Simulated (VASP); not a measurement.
A run of VASP 6.6.1 is set up as follows.

INCAR

```
SYSTEM = Fe
PREC = Accurate
ENCUT = 600
EDIFF = 1E-6
ISMEAR = 0
SIGMA = 0.1
LREAL = .False.
LASPH = .True.
NELM = 120
ALGO = Normal
ISIF = 2
LWAVE = .False.
LCHARG = .True.
GGA = PE
LELF = .True.
LVHAR = .True.
NBANDS = 10
GGA_COMPAT = .False.
```

The input KPOINTS:

```
regular mesh
0
Gamma
  7 7 7
  0 0 0
```

File POSCAR:

```
Fe
1.0
   -1.4333000000      1.4333000000      1.4333000000
    1.4333000000     -1.4333000000      1.4333000000
    1.4333000000      1.4333000000     -1.4333000000
Fe
1
Direct
    0.0000000000      0.0000000000      0.0000000000
```

Potentials or basis: VASP PAW PBE potentials, release 64 (Fe).

The run is started by

```console
$ cat potpaw_PBE.64/Fe/POTCAR > POTCAR
$ mpirun -np 1 vasp_std > vasp.out
```

(1) What does it give for the pressure?

(2) Estimate the band gap on the k mesh.

Answers

(1) -23.9 GPa.

(2) zero (band 4 reaches 6.08 eV, above the bottom of band 5 at 4.72 eV).

Caveat: the k points lie up to 0.44 Å⁻¹ apart; the run has no spin polarisation.

Timing: the PBE single point behind this took 5.8 s on one MPI rank of Intel Xeon 8259CL. The host was shared with other jobs, which can slow a run.
